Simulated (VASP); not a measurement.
Here is a VASP 6.6.1 calculation.

POSCAR

```
CdIn2O4
1.0
    0.0000000000      4.6574765167      4.6574765167
    4.6574765167      0.0000000000      4.6574765167
    4.6574765167      4.6574765167      0.0000000000
Cd In O
2 4 8
Direct
    0.0000000000      0.0000000000      0.0000000000
    0.2500000000      0.2500000000      0.2500000000
    0.6250000000      0.6250000000      0.6250000000
    0.1250000000      0.6250000000      0.6250000000
    0.6250000000      0.6250000000      0.1250000000
    0.6250000000      0.1250000000      0.6250000000
    0.8619754911      0.8619754911      0.8619754911
    0.8359264733      0.3880245089      0.3880245089
    0.8619754911      0.8619754911      0.4140735267
    0.3880245089      0.8359264733      0.3880245089
    0.4140735267      0.8619754911      0.8619754911
    0.3880245089      0.3880245089      0.3880245089
    0.8619754911      0.4140735267      0.8619754911
    0.3880245089      0.3880245089      0.8359264733
```

INCAR.step1

```
  PREC = Accurate
  ENCUT = 660
  ISMEAR = -1
  SIGMA = 0.02
  LREAL = F
  LASPH = T
  NELM = 120
  GGA = PE
  ALGO = Normal
  EDIFF = 1E-5
  LWAVE = T
  LCHARG = F
  GGA_COMPAT = F
  IBRION = 2
  ISIF = 3
  EDIFFG = -0.005
  NELMIN = 4
  NSW = 100
  KPAR = 4
```

Contents of INCAR.step2:

```
  PREC = Accurate
  ENCUT = 660
  EDIFF = 1E-7
  ISMEAR = -1
  SIGMA = 0.02
  LREAL = F
  LASPH = T
  NELM = 120
  ALGO = Normal
  ISIF = 3
  LWAVE = F
  LCHARG = F
  METAGGA = R2SCAN
  LMIXTAU = T
  IBRION = 2
  NSW = 80
  EDIFFG = -0.005
  ISTART = 1
  GGA_COMPAT = F
  NELMIN = 4
  KPAR = 4
```

KPOINTS

```
regular mesh
0
Gamma
  4 4 4
```

Potentials or basis: VASP PAW PBE potentials, release 64 (Cd, In_d, O).

Command:

```bash
$ cat potpaw_PBE.64/Cd/POTCAR potpaw_PBE.64/In_d/POTCAR potpaw_PBE.64/O/POTCAR > POTCAR
$ cp INCAR.step1 INCAR
$ mpirun -np 4 vasp_std > vasp.out
$ cp INCAR.step2 INCAR
$ mpirun -np 4 vasp_std > vasp.out
```

(1) Estimate the space group after relaxing (to 0.1 Å).

(2) Estimate the band gap on the k mesh.

Results:

(1) Fd-3m (No. 227).

(2) 1.54 eV (least direct gap 1.61 eV).

Caveat: spin-orbit coupling is left out, which moves the levels of the heavy elements.

A run of the r2SCAN cell relaxation behind this (14 atoms in its input) took 18 min (wall time) on 4 MPI ranks of Intel Xeon Platinum 8488C (Sapphire Rapids). The host was shared with other jobs.
